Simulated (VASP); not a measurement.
# Re (Pm-3m) in VASP: relaxation of cell and atoms with PBEsol

Aim: the relaxation of cell and atoms of Re with PBEsol.

All numbers are computed with VASP 6.6.1; they aren't measurements. Logs are shortened: lines on timing, memory, paths and dates and some standing lists are left out, and cuts for length are marked.

**1. The cell of the first run**

It takes space group Pm-3m (No. 221, cubic). The conventional cell has a = 2.514 Å, b = 2.514 Å, c = 2.514 Å, α = 90.00°, β = 90.00°, γ = 90.00°. Within 3.3 Å of Re (site symmetry m-3m) lie 6 Re at 2.51 Å.

This isn't the form of Re at room conditions, which is hcp.

**2. Relaxation of cell and atoms, PBEsol**

File INCAR:

```
SYSTEM = Re
PREC     = Accurate       ! precision mode
ENCUT    = 600            ! plane-wave cutoff, eV
EDIFF    = 1E-7           ! SCF threshold, eV
ISMEAR   = -1             ! smearing method
SIGMA    = 0.1            ! smearing width, eV
LREAL    = .FALSE.        ! projectors in reciprocal space
LASPH    = .TRUE.         ! aspherical terms in the spheres
NELM     = 120            ! most SCF steps
ALGO     = Normal         ! electronic algorithm
ISIF     = 3              ! what is computed and relaxed
LWAVE    = .FALSE.        ! write WAVECAR
LCHARG   = .FALSE.        ! write CHGCAR
GGA      = PS             ! functional
IBRION   = 2              ! ionic algorithm
NSW      = 80             ! ionic steps
EDIFFG   = -0.01          ! ionic threshold
GGA_COMPAT= .FALSE.      
NELMIN   = 4
```

File KPOINTS:

```
Automatic mesh
0
G
  12 12 12
  0 0 0
```

File POSCAR:

```
Re
1.0
    2.5141111682      0.0000000000      0.0000000000
    0.0000000000      2.5141111682      0.0000000000
    0.0000000000      0.0000000000      2.5141111682
Re
1
Direct
    0.0000000000      0.0000000000      0.0000000000
```

Potentials or basis: VASP PAW PBE potentials, release 64 (Re).

Launch:

```bash
$ cat potpaw_PBE.64/Re/POTCAR > POTCAR
$ mpirun -np 1 vasp_std > vasp.out
```

OUTCAR:

```text
SYSTEM = Re
   PREC = Accurate
   ENCUT = 600
   EDIFF = 1E-7
   ISMEAR = -1
   LREAL = .FALSE.
   LASPH = .TRUE.
   NELM = 120
   ISIF = 3
   GGA = PS
   IBRION = 2
   NSW = 80
   EDIFFG = -0.01
   NELMIN = 4

 ion  position               nearest neighbor table
   1  0.000  0.000  0.000-

  LATTYP: Found a simple cubic cell.
 ALAT       =     2.5141111682

  Lattice vectors:

 A1 = (   2.5141111682,   0.0000000000,   0.0000000000)
 A2 = (   0.0000000000,   2.5141111682,   0.0000000000)
 A3 = (   0.0000000000,   0.0000000000,   2.5141111682)

Analysis of symmetry for initial positions (statically):
=====================================================================
 Subroutine PRICEL returns:
 Original cell was already a primitive cell.

 Routine SETGRP: Setting up the symmetry group for a
 simple cubic supercell.

 Subroutine GETGRP returns: Found 48 space group operations
 (whereof 48 operations were pure point group operations)
 out of a pool of 48 trial point group operations.

The static configuration has the point symmetry O_h .

Analysis of symmetry for dynamics (positions and initial velocities):
=====================================================================
 Subroutine PRICEL returns:
 Original cell was already a primitive cell.

 Routine SETGRP: Setting up the symmetry group for a
 simple cubic supercell.

 Subroutine GETGRP returns: Found 48 space group operations
 (whereof 48 operations were pure point group operations)
 out of a pool of 48 trial point group operations.

The dynamic configuration has the point symmetry O_h .

 Subroutine INISYM returns: Found 48 space group operations
 (whereof 48 operations are pure point group operations),
 and found     1 'primitive' translations

----------------------------------------------------------------------------------------

                                     Primitive cell

  volume of cell :      15.8911

  direct lattice vectors                    reciprocal lattice vectors
     2.514111168  0.000000000  0.000000000     0.397754886  0.000000000  0.000000000
     0.000000000  2.514111168  0.000000000     0.000000000  0.397754886  0.000000000
     0.000000000  0.000000000  2.514111168     0.000000000  0.000000000  0.397754886

  length of vectors
     2.514111168  2.514111168  2.514111168     0.397754886  0.397754886  0.397754886

  position of ions in fractional coordinates (direct lattice)
     0.000000000  0.000000000  0.000000000

  ion indices of the primitive-cell ions
   primitive index   ion index
                 1           1

----------------------------------------------------------------------------------------

 KPOINTS: Automatic mesh

Automatic generation of k-mesh.
 Grid dimensions read from file:
 generate k-points for:   12   12   12

 Generating k-lattice:

  Cartesian coordinates                     Fractional coordinates (reciprocal lattice)
     0.033146240  0.000000000  0.000000000     0.083333333  0.000000000  0.000000000
     0.000000000  0.033146240  0.000000000     0.000000000  0.083333333  0.000000000
     0.000000000  0.000000000  0.033146240     0.000000000  0.000000000  0.083333333

  Length of vectors
     0.033146240  0.033146240  0.033146240

  Shift w.r.t. Gamma in fractional coordinates (k-lattice)
     0.000000000  0.000000000  0.000000000

 Subroutine IBZKPT returns following result:
 ===========================================

 Found     84 irreducible k-points:

 Following reciprocal coordinates:
            Coordinates               Weight
  0.000000  0.000000  0.000000      1.000000
  0.083333  0.000000  0.000000      6.000000
  0.166667  0.000000  0.000000      6.000000
  0.250000  0.000000  0.000000      6.000000
  0.333333  0.000000  0.000000      6.000000
  0.416667  0.000000  0.000000      6.000000
[... 16 lines left out ...]
  0.333333  0.333333  0.000000     12.000000
  0.416667  0.333333  0.000000     24.000000
 [... further k-points ...]
   k-points           NKPTS =     84   k-points in BZ     NKDIM =     84   number of bands    NBANDS=      7
   number of dos      NEDOS =    301   number of ions     NIONS =      1
   total plane-waves  NPLWV =   8000
   dimension x,y,z NGX =    20 NGY =   20 NGZ =   20
   dimension x,y,z NGXF=    40 NGYF=   40 NGZF=   40
   ions per type =               1
   NGX,Y,Z   is equivalent  to a cutoff of  13.23, 13.23, 13.23 a.u.
   NGXF,Y,Z  is equivalent  to a cutoff of  26.45, 26.45, 26.45 a.u.
 SYSTEM =  Re
   PREC   = accura    normal or accurate (medium, high low for compatibility)
   ISTART =      0    job   : 0-new  1-cont  2-samecut
   ICHARG =      2    charge: 1-file 2-atom 10-const
   ISPIN  =      1    spin polarized calculation?
   LNONCOLLINEAR =      F non collinear calculations
   LSORBIT =      F    spin-orbit coupling
   LASPH  =      T    aspherical Exc in radial PAW
   ENCUT  =  600.0 eV  44.10 Ry    6.64 a.u.   5.02  5.02  5.02*2*pi/ulx,y,z
   NELM   =    120;   NELMIN=  4; NELMDL= -5     # of ELM steps
   EDIFF  = 0.1E-06   stopping-criterion for ELM
   LREAL  =      F    real-space projection
   EDIFFG = -.1E-01   stopping-criterion for IOM
   NSW    =     80    number of steps for IOM
   IBRION =      2    ionic relax: 0-MD 1-quasi-New 2-CG
   NFREE  =      1    steps in history (QN), initial steepest desc. (CG)
   ISIF   =      3    stress and relaxation
   ISYM   =      2    0-nonsym 1-usesym 2-fastsym
   POTIM  = 0.5000    time-step for ionic-motion
   TEBEG  =    0.0;   TEEND  =   0.0 temperature during run
   PSTRESS=    0.0 pullay stress
   NELECT =       7.0000    total number of electrons
   NUPDOWN=      -1.0000    fix difference up-down
   EMIN   =  10.00;   EMAX   =-10.00  energy-range for DOS
   EFERMI =   0.00;   METHOD = LEGACY
   ISMEAR =    -1;   SIGMA  =   0.10  broadening in eV -4-tet -1-fermi 0-gaus
   EFERMI_NEDOS =   21; number of points for ismear=-14 and -15
   IALGO  =     38    algorithm
   IMIX   =      4    mixing-type and parameters
     AMIX     =   0.40;   BMIX     =  1.00
     AMIX_MAG =   1.60;   BMIX_MAG =  1.00
  volume/ion in A,a.u.               =      15.89       107.24
  Fermi-wavevector in a.u.,A,eV,Ry     =   1.245632  2.353903 21.110782  1.551599
  Thomas-Fermi vector in A             =   2.379845
   LORBIT       =      0    0 simple, 1 ext, 2 COOP (PROOUT), +10 PAW based schemes
   GGA     = PS    functional components
   LHFCALC =     F    Hartree Fock is set to
   AEXX    =    0.0000 exact exchange contribution
   IVDW    =     0    specifies the selected vdW correction
   LEPSILON=     F    determine dielectric tensor
   LRPA    =     F    only Hartree local field effects (RPA)
 conjugate gradient relaxation of ions
 non-spin polarized calculation
  energy-cutoff  :      600.00
  volume of cell :       15.89
 maximum number of plane-waves:       552
   NGX = 11   NGY = 11   NGZ = 11

--------------------------------------- Ionic step        1  -------------------------------------------

 number of electron       6.9999999 magnetization

 Free energy of the ion-electron system (eV)
  ---------------------------------------------------
  ext. energy  EPLUGINS =         0.00000000
  ---------------------------------------------------
  free energy    TOTEN  =       -11.91049900 eV

  energy without entropy =      -11.86970040  energy(sigma->0) =      -11.89009970

------------------------ aborting loop because EDIFF is reached ----------------------------------------

  FORCE on cell =-STRESS in cart. coord.  units (eV):
  Direction    XX          YY          ZZ          XY          YZ          ZX
  --------------------------------------------------------------------------------------
  -------------------------------------------------------------------------------------
  Total        1.3916915      1.3916915      1.3916915      0.0000000      0.0000000     -0.0000000
  in kB      140.3137157    140.3137157    140.3137157      0.0000000      0.0000000     -0.0000000
  external PRESSURE =     140.3137157 kB  Pullay stress =       0.0000000 kB
[... 90 lines left out ...]
  energy  without entropy=      -11.8991530795  energy(sigma->0) =      -11.92010560

--------------------------------------- Ionic step        4  -------------------------------------------

 number of electron       6.9999999 magnetization

 Free energy of the ion-electron system (eV)
  ---------------------------------------------------
  ext. energy  EPLUGINS =         0.00000000
  ---------------------------------------------------
  free energy    TOTEN  =       -11.94117798 eV

  energy without entropy =      -11.89934135  energy(sigma->0) =      -11.92025967

 E-fermi :   6.8126     XC(G=0): -13.0086

 val. band max:        6.8036523000   @ k =   0.5000   0.4167   0.0833
 cond. band min:       6.8580432332   @ k =   0.4167   0.3333   0.0833
 fundamental gap:      0.0543909332
 Fermi energy:         6.8126206608

 k-point     1 :       0.0000    0.0000    0.0000
  band No.  band energies     occupation
      1      -2.6067      2.00000
      2       1.2993      2.00000
      3       1.2993      2.00000
      4      10.4806      0.00000
      5      10.4806      0.00000
      6      10.4806      0.00000
      7      22.3685      0.00000
[... 221 lines left out ...]
 k-point    24 :       0.4167    0.3333    0.0000
  band No.  band energies     occupation
      1       1.1744      2.00000
      2       2.4213      2.00000
      3       7.4297      0.00417
      4       7.5009      0.00205
      5       8.1162      0.00000
      6       9.6220      0.00000
      7      15.6956      0.00000

 [... further k-points ...]

------------------------ aborting loop because EDIFF is reached ----------------------------------------

  FORCE on cell =-STRESS in cart. coord.  units (eV):
  Direction    XX          YY          ZZ          XY          YZ          ZX
  --------------------------------------------------------------------------------------
  -------------------------------------------------------------------------------------
  Total       -0.0042658     -0.0042658     -0.0042658      0.0000000      0.0000000     -0.0000000
  in kB       -0.4111484     -0.4111484     -0.4111484      0.0000000      0.0000000     -0.0000000
  external PRESSURE =      -0.4111484 kB  Pullay stress =       0.0000000 kB
[... 16 lines left out ...]
  FREE ENERGIE OF THE ION-ELECTRON SYSTEM (eV)
  ---------------------------------------------------
  free  energy   TOTEN  =       -11.9411779834 eV

  energy  without entropy=      -11.8993413523  energy(sigma->0) =      -11.92025967

 reached required accuracy - stopping structural energy minimisation
```

It took 38 s on 1 thread of Intel Xeon 8481C, shared host; peak memory 0.14 GiB.

What came out:

```yaml
Free_energy: -11.9412 eV
Relaxed_volume: 16.62 Å³/atom
Relaxed_cell: a = 2.552 Å, b = 2.552 Å, c = 2.552 Å, α = 90.00°, β = 90.00°, γ = 90.00°
Space_group_after_relaxing_to_0.1_Å: Pm-3m (No. 221)
Energy_gained_by_relaxing: 30.7 meV/atom
Ionic_steps: 4
Pressure_after_relaxing: 0.0 GPa
Band_gap_on_the_k_mesh: zero (an odd number of electrons rules out a gap without spin polarisation)
```

The path:
```tsv
step	energy change (eV)	largest force (eV/Å)	pressure (GPa)	volume (Å³)
1	0.0000	0.0000	14.03	15.89
2	0.2646	0.0000	-30.65	19.31
3	-0.0306	0.0000	-0.80	16.67
4	-0.0307	0.0000	-0.04	16.62
```

Final structure:
```cif
data_structure
_symmetry_space_group_name_H-M 'P 1'
_symmetry_Int_Tables_number 1
_cell_length_a 2.5521
_cell_length_b 2.5521
_cell_length_c 2.5521
_cell_angle_alpha 90.000
_cell_angle_beta 90.000
_cell_angle_gamma 90.000
_cell_volume 16.62
loop_
_atom_site_label
_atom_site_type_symbol
_atom_site_fract_x
_atom_site_fract_y
_atom_site_fract_z
_atom_site_occupancy
Re1 Re 0.00000 0.00000 0.00000 1
```

Levels at points of the mesh, in eV from the Fermi level:
```tsv
k point	band 1	band 2	band 3	band 4	band 5	band 6	band 7
(0.00, 0.00, 0.00)	-9.42	-5.51	-5.51	3.67	3.67	3.67	15.56
(0.50, 0.00, 0.00)	-5.94	-4.55	-1.06	-0.11	-0.11	4.07	8.66
(0.50, 0.50, 0.00)	-6.59	-3.94	0.64	0.64	4.78	4.78	6.42
(0.50, 0.50, 0.50)	-4.95	-4.95	-4.95	6.70	6.70	7.85	11.89
```

Caveat: the PAW data sets were made with another functional, which shifts forces and pressure a little; spin-orbit coupling is left out, which moves the levels of the heavy elements.

The gap in the log of VASP goes by the Fermi energy; the results here count the filled bands.